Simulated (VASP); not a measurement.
Runs of VASP 6.6.1 on ZrC3. The structure is that of space group Fm-3m (No. 225), or close to it. The cells are those of the table. 

| task | cell | k mesh | gap on the mesh (eV) | pressure (GPa) |
| --- | --- | --- | --- | --- |
| single point | a = 3.870 Å, angles 60.0°, 4 atoms | 14 × 14 × 14 | none | 0.1 |
| single point | a = 3.867 Å, angles 60.0°, 4 atoms | 6 × 6 × 6 | none | -0.1 |
| relaxation of cell and atoms | relaxed from a = 3.978 Å, angles 60.0°, 4 atoms | 6 × 6 × 6 | none | 0.0 |
| single point | a = 3.978 Å, angles 60.0°, 4 atoms | 6 × 6 × 6 | none | (a) |

Alike in all rows: level PBE; potentials or basis VASP PAW PBE potentials, release 64 (Zr_sv, C); no spin polarisation; cutoff (eV) 600; smearing gaussian 0.1 eV.

Fill in the values left out.

(a) -13.3.

Caveats: the cell stands under tension (at least some runs).

A k mesh can miss the band edges, and the runs leave out spin-orbit coupling on Zr.

A gap of «none» marks levels without a gap at the run's occupations.

Wall-clock times with 4 atoms in the input: PBE single point (3 runs), 26 s to 2 min each; PBE cell relaxation, 67 s. They ran on one MPI rank of Intel Xeon 8259CL. Launch command: `mpirun -np 1 vasp_std > vasp.out`. Each time covers all that its run computed. The hosts were shared with other jobs, which can slow a run.
